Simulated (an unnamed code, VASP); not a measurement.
## SnO2: VASP beside the unnamed code

INCAR

```
  PREC = Accurate
  ENCUT = 520
  EDIFF = 1E-6
  ISMEAR = 0
  SIGMA = 0.05
  LREAL = F
  LASPH = T
  NELM = 120
  ALGO = Normal
  ISIF = 2
  LWAVE = F
  LCHARG = T
  LDIPOL = T
  IDIPOL = 3
  DIPOL = 0.5 0.5 0.371
  GGA = PE
  IVDW = 12
  LELF = T
  LVHAR = T
  LVACPOTAV = T
  NBANDS = 35
  GGA_COMPAT = F
  NELMDL = -8
```

KPOINTS

```
regular mesh
0
Gamma
  9 9 1
```

The input POSCAR:

```
SnO2
1.0
    3.0899080686      0.0000000000      0.0000000000
   -1.5449540343      2.6759388827      0.0000000000
    0.0000000000      0.0000000000     22.4214607360
Sn O
2 4
Direct
    0.0000000000      0.0000000000      0.2555750159
    1.1666666667      1.6666666667      0.4857442466
    0.3333333333      0.6666666667      0.3104494596
    0.3333333333      0.6666666667      0.2007005722
    0.8333333333      1.0000000000      0.5406186902
    0.8333333333      1.0000000000      0.4308698029
```

Input for the unnamed code:

```yaml
crystal:
  lattice:
    - [3.0899080686, 0.0, 0.0]
    - [-1.5449540343, 2.6759388827, 0.0]
    - [0.0, 0.0, 22.421460736]
  atoms:
    - { symbol: Sn, position: [0.0, 0.0, 0.2555750159] }
    - { symbol: O, position: [0.3333333333, 0.6666666667, 0.3104494596] }
    - { symbol: O, position: [0.3333333333, 0.6666666667, 0.2007005722] }
    - { symbol: Sn, position: [1.1666666667, 1.6666666667, 0.4857442466] }
    - { symbol: O, position: [0.8333333333, 1.0, 0.5406186902] }
    - { symbol: O, position: [0.8333333333, 1.0, 0.4308698029] }
basis:
  ecutwfc: 420
kpoints:
  mp_grid: { grid: [9, 9, 1] }
hamiltonian:
  xc: pbe
  pseudopotentials: { kind: paw, paw: { folder: soft_1 } }
  dispersion: d3bj
scf:
  occupations: { method: gaussian, width: 0.05 }
output:
  forces: true
  eigenvalues: true
efield:
  axis: 3
  dipole_correction: true
  ramp_width: 0.04
```

Alike in both runs: task single point; functional PBE; dispersion D3(BJ); k mesh 9 × 9 × 1; occupations gaussian, width 0.05 eV; no spin polarisation.

```csv
,VASP,unnamed code
version,VASP 6.6.1,unnamed code
potentials or method,"VASP PAW PBE potentials, release 64 (Sn_d, O)","scalar-relativistic, plane waves, PAW"
plane-wave cutoff (eV),520,420
valence electrons in the cell,52,52
```

The unnamed code gave:

| Quantity | Value |
| --- | --- |
| gap on the k mesh at the Fermi level (eV) | 0.42 |
| least direct gap on the mesh (eV) | 0.97 |
| rms of the force components (eV/Å) | 0.026 |

Task: Which values does VASP return?

Result: gap on the k mesh at the Fermi level (eV): 0.39; least direct gap on the mesh (eV): 0.94; rms of the force components (eV/Å): 0.032.

Run times:

|  | VASP | unnamed code |
| --- | --- | --- |
| wall time | not given | 18 s |
| run on | 1 core | 1 thread |
| processor | virtual AMD Turin | Intel Xeon Platinum 8488C (Sapphire Rapids) |
| launch command | `mpirun -np 1 vasp_std > vasp.out` | `dft run input.yaml --threads 1 --pin off --max-ram 3072MiB --backend cpu --events-out ev --progress --plain --runs-dir out` |

Each time is that of a single run on a host shared with other jobs, which can slow it. A run may also have computed things that aren't shown. The unnamed code was a development build.
